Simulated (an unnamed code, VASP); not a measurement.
## Al in VASP and in the unnamed code

File INCAR:

```
PREC     = Accurate       # precision mode
ENCUT    = 520            # plane-wave cutoff, eV
EDIFF    = 1E-7           # SCF threshold, eV
ISMEAR   = 0              # smearing method
SIGMA    = 0.1            # smearing width, eV
LREAL    = Auto         
LASPH    = T              # aspherical terms in the spheres
NELM     = 60             # most SCF steps
ALGO     = Normal         # electronic algorithm
ISIF     = 2              # what is computed and relaxed
LWAVE    = F              # write WAVECAR
LCHARG   = F              # write CHGCAR
LDIPOL   = T            
IDIPOL   = 3            
DIPOL    = 0.5 0.5 0.434
GGA      = PE             # functional
IVDW     = 12             # dispersion correction
NBANDS   = 38             # bands
```

File KPOINTS:

```
regular mesh
0
Gamma
  4 4 1
```

File POSCAR:

```
Al
1.0
    5.6324246428      0.0000000000      0.0000000000
    0.0000000000      5.6324246428      0.0000000000
    0.0000000000      0.0000000000     25.3774884892
Al
16
Direct
    0.2500000000      0.2500000000      0.3152400208
    0.2500000000      0.7500000000      0.3152400208
    0.7500000000      0.2500000000      0.3152400208
    0.7500000000      0.7500000000      0.3152400208
    0.5000000000      0.5000000000      0.3937096783
    0.5000000000      0.0000000000      0.3937096783
    0.0000000000      0.5000000000      0.3937096783
    0.0000000000      0.0000000000      0.3937096783
    0.7404178949      0.7402147559      0.4683720493
    0.7527996656      0.2347646383      0.4737180357
    0.2350629869      0.7528680892      0.4737473569
    0.2506523414      0.2505067067      0.4657943083
    0.0817379632      0.0810296530      0.5577207824
   -0.0444547183      0.5688997397      0.5570062896
    0.5704087138     -0.0449102526      0.5570526311
    0.4526819243      0.4519804512      0.5516679153
```

Input for the unnamed code:

```yaml
crystal:
  lattice:
    - [5.6324246428, 0.0, 0.0]
    - [0.0, 5.6324246428, 0.0]
    - [0.0, 0.0, 25.3774884892]
  atoms:
    - { symbol: Al, position: [0.25, 0.25, 0.3152400208] }
    - { symbol: Al, position: [0.25, 0.75, 0.3152400208] }
    - { symbol: Al, position: [0.75, 0.25, 0.3152400208] }
    - { symbol: Al, position: [0.75, 0.75, 0.3152400208] }
    - { symbol: Al, position: [0.5, 0.5, 0.3937096783] }
    - { symbol: Al, position: [0.5, 0.0, 0.3937096783] }
    - { symbol: Al, position: [0.0, 0.5, 0.3937096783] }
    - { symbol: Al, position: [0.0, 0.0, 0.3937096783] }
    - { symbol: Al, position: [0.7404178949, 0.7402147559, 0.4683720493] }
    - { symbol: Al, position: [0.7527996656, 0.2347646383, 0.4737180357] }
    - { symbol: Al, position: [0.2350629869, 0.7528680892, 0.4737473569] }
    - { symbol: Al, position: [0.2506523414, 0.2505067067, 0.4657943083] }
    - { symbol: Al, position: [0.0817379632, 0.081029653, 0.5577207824] }
    - { symbol: Al, position: [-0.0444547183, 0.5688997397, 0.5570062896] }
    - { symbol: Al, position: [0.5704087138, -0.0449102526, 0.5570526311] }
    - { symbol: Al, position: [0.4526819243, 0.4519804512, 0.5516679153] }
basis:
  ecutwfc: 420
kpoints:
  mp_grid: { grid: [4, 4, 1] }
hamiltonian:
  xc: pbe
  dispersion: d3bj
scf:
  occupations: { method: gaussian, width: 0.1 }
output:
  forces: true
  eigenvalues: true
  write_density: true
  volumetric_format: npy
efield:
  axis: 3
  dipole_correction: true
  ramp_width: 0.04
```

Alike in both runs: task single point; functional PBE; dispersion D3(BJ); k mesh 4 × 4 × 1; occupations gaussian, width 0.1 eV; no spin polarisation.

|  | VASP | unnamed code |
| --- | --- | --- |
| version | VASP 6.6.1 | unnamed code |
| potentials or method | VASP PAW PBE potentials, release 64 (Al) | scalar-relativistic, plane waves, PAW |
| plane-wave cutoff (eV) | 520 | 420 |
| valence electrons in the cell | 48 | 48 |

|  | VASP | unnamed code | unnamed code less VASP |
| --- | --- | --- | --- |
| gap on the k mesh at the Fermi level (eV) | none | none | - |
| rms of the force components (eV/Å) | 0.088 | 0.088 | -0.0003 |

Atom by atom the forces differ by 0.001 eV/Å (rms over components). A gap of «none» marks a metal or a gap that the smearing closes.

Time and hardware:

|  | VASP | unnamed code |
| --- | --- | --- |
| wall time | not given | 13 s |
| run on | 1 core | 2 threads |
| processor | Intel Xeon 8259CL | Arm Neoverse V1 |
| launch command | `mpirun -np 1 vasp_std > vasp.out` | `dft run input.yaml --threads 2 --pin off --max-ram 6144MiB --backend cpu --events-out ev --progress --plain --runs-dir out` |

Each run was timed once on a shared host, so it is rough. A run may also have computed things that aren't shown. The unnamed code was a development build. These times show the scale of the cost.
